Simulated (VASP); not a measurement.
Write the native input for VASP 6.6.1 that does the following.

| Property | Result |
| --- | --- |
| Task | relaxation of cell and atoms |
| Functional | PBEsol |
| Potentials or basis | VASP PAW PBE potentials, release 64 (Si, O) |
| Cutoff | 600 eV |
| k mesh | 6 × 6 × 4 |
| Occupations | fermi-dirac, width 0.02 eV |
| Spin | no spin polarisation |
| Dipole correction | no |
| Further INCAR settings | ALGO = Normal; EDIFF = 1e-07; IBRION = 2; EDIFFG = -0.005; NSW = 80; ISIF = 3 |

The structure of SiO2 lies in POSCAR:

```
SiO2
1.0
    5.0184321233      0.0000000000      0.0000000000
   -2.5092160616      4.3460897059      0.0000000000
    0.0000000000      0.0000000000      5.5094998402
Si O
3 6
Direct
    0.0000000000      0.4764209051      0.3333333333
    0.5235790949      0.5235790949      0.0000000000
    0.4764209051      0.0000000000      0.6666666667
    0.1583702674      0.7439649629      0.5389839870
    0.5855946955      0.8416297326      0.8723173203
    0.2560350371      0.4144053045      0.2056506537
    0.4144053045      0.2560350371      0.7943493463
    0.8416297326      0.5855946955      0.1276826797
    0.7439649629      0.1583702674      0.4610160130
```

The input as run:

INCAR

```
SYSTEM = SiO2
ALGO     = Normal         ! electronic algorithm
EDIFF    = 1E-7           ! SCF threshold, eV
EDIFFG   = -0.005         ! ionic threshold
ENCUT    = 600            ! plane-wave cutoff, eV
GGA      = PS             ! functional
GGA_COMPAT= .FALSE.      
IBRION   = 2              ! ionic algorithm
ISIF     = 3              ! what is computed and relaxed
ISMEAR   = -1             ! smearing method
LASPH    = .TRUE.         ! aspherical terms in the spheres
LCHARG   = .FALSE.        ! write CHGCAR
LREAL    = .FALSE.        ! projectors in reciprocal space
LWAVE    = .FALSE.        ! write WAVECAR
NELM     = 120            ! most SCF steps
NELMIN   = 4            
NSW      = 80             ! ionic steps
PREC     = Accurate       ! precision mode
SIGMA    = 0.02           ! smearing width, eV
```

KPOINTS

```
k-points
0
G
  6 6 4
  0 0 0
```

Potentials or basis: VASP PAW PBE potentials, release 64 (Si, O).

The run is started by

```bash
$ cat potpaw_PBE.64/Si/POTCAR potpaw_PBE.64/O/POTCAR > POTCAR
$ mpirun -np 1 vasp_std > vasp.out
```

It gave:

```
Relaxed volume                        : 12.80 Å³/atom
Relaxed cell                          : a = 4.944 Å, b = 4.944 Å, c = 5.444 Å, α = 90.00°, β = 90.00°, γ = 120.00°
Space group after relaxing (to 0.1 Å) : P3_221 (No. 154)
Energy gained by relaxing             : 2.3 meV/atom
Ionic steps                           : 33
Pressure after relaxing               : 0.0 GPa
Band gap on the k mesh                : 5.72 eV (least direct gap 6.03 eV)
```

Caveat: the PAW data sets were made with another functional, which shifts forces and pressure a little.

Run time: 35 min on 1 thread of Oxide Virtual Turin-like Processor, on a shared host, peak memory 0.27 GiB.
